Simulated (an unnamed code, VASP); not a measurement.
## Two plane-wave programs on Mg3TiN3

```
CELL_PARAMETERS angstrom
3.05753 1.76526 2.50244
-3.05753 1.76526 2.50244
0.00000 -3.53053 2.50244
ATOMIC_POSITIONS crystal
Mg 0.50155 0.99672 0.50155
Mg 0.99672 0.50155 0.50155
Mg 0.50155 0.50155 0.99672
Ti 0.02344 0.02344 0.02344
N 0.99642 0.48396 0.99642
N 0.48396 0.99642 0.99642
N 0.99642 0.99642 0.48396
```

Alike in both runs: functional PBE; k mesh 6 × 6 × 6; occupations gaussian, width 0.1 eV; no spin polarisation.

The unnamed code relaxed the structure, and its values are those at the end. VASP's run is a single point on that final structure, the one shown.

```csv
,VASP,unnamed code
version,VASP 6.6.1,unnamed code
potentials or method,"VASP PAW PBE potentials, release 64 (Mg, Ti_sv, N)","scalar-relativistic, plane waves, PAW"
plane-wave cutoff (eV),600,420
valence electrons in the cell,33,57
```

The unnamed code gave:

```
gap on the k mesh at the Fermi level (eV) : none
pressure (GPa)                            : 0.0
rms of the force components (eV/Å)        : 0.000
```

Task: What did VASP give for the same quantities?

Result: gap on the k mesh at the Fermi level (eV): none; pressure (GPa): -0.3; rms of the force components (eV/Å): 0.010.

A gap of «none» marks a metal or a gap that the smearing closes. VASP's potentials hold 33 valence electrons a cell and the unnamed code's 57, so a difference there can come from the potentials and not from the codes.

Cost of the runs:

|  | unnamed code | VASP |
| --- | --- | --- |
| wall time | 23 s | not given |
| run on | 3 threads | 1 core |
| processor | Intel Xeon at 2.7 GHz | AMD EPYC 9R45 (Zen 5) |
| launch command | `dft run input.yaml --threads 3 --pin off --max-ram 7680MiB --backend cpu --events-out ev --progress --plain --runs-dir out` | `mpirun -np 1 vasp_std > vasp.out` |

Each run was timed once on a shared host, so it is rough. The unnamed code's time covers its whole relaxation, of 6 steps. The unnamed code was a development build.
